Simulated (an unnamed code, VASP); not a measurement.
PtSe2: VASP beside the unnamed code

```
Pt Se
1.0
     3.67850    0.00000    0.00000
    -1.83925    3.18568    0.00000
     0.00000    0.00000    4.98047
Pt Se
1 2
Direct
  0.00000 0.00000 0.00000
  0.33333 0.66667 0.25543
  0.66667 0.33333 0.74457
```

Alike in both runs: task single point; functional r2SCAN; k mesh 6 × 6 × 4; occupations gaussian, width 0.05 eV; non-collinear spin, spin-orbit coupling.

```csv
,VASP,unnamed code
version,VASP 6.6.1,unnamed code
potentials or method,"VASP PAW PBE potentials, release 64 (Pt, Se)","plane waves, PAW"
plane-wave cutoff (eV),520,500
valence electrons in the cell,22,50
```

VASP gave:

```
pressure (GPa)                                                : 9.6
traceless stress, the component that is largest in VASP (GPa) : -1.29
rms of the force components (eV/Å)                            : 0.254
```

What did the unnamed code give for the same quantities?

Pressure (GPa): 9.3; traceless stress, the component that is largest in VASP (GPa): -1.17; rms of the force components (eV/Å): 0.230.

VASP's potentials were made for PBE, not for r2SCAN. Atom by atom the forces differ by 0.024 eV/Å (rms over components). VASP's potentials hold 22 valence electrons a cell and the unnamed code's 50, so a difference there can come from the potentials and not from the codes.

Run times:

|  | VASP | unnamed code |
| --- | --- | --- |
| wall time | not given | 201 s |
| run on | 1 core | 4 threads |
| processor | Intel Xeon Platinum 8488C (Sapphire Rapids) | Arm Neoverse V1 |
| launch command | `mpirun -np 1 vasp_ncl > vasp.out` | `dft run input.yaml --threads 4 --pin off --max-ram 9216MiB --backend cpu --events-out ev --progress --plain --runs-dir out` |

Each time is that of a single run on a shared host, so it is rough. A time includes anything else that the run computed. The unnamed code was a development build.
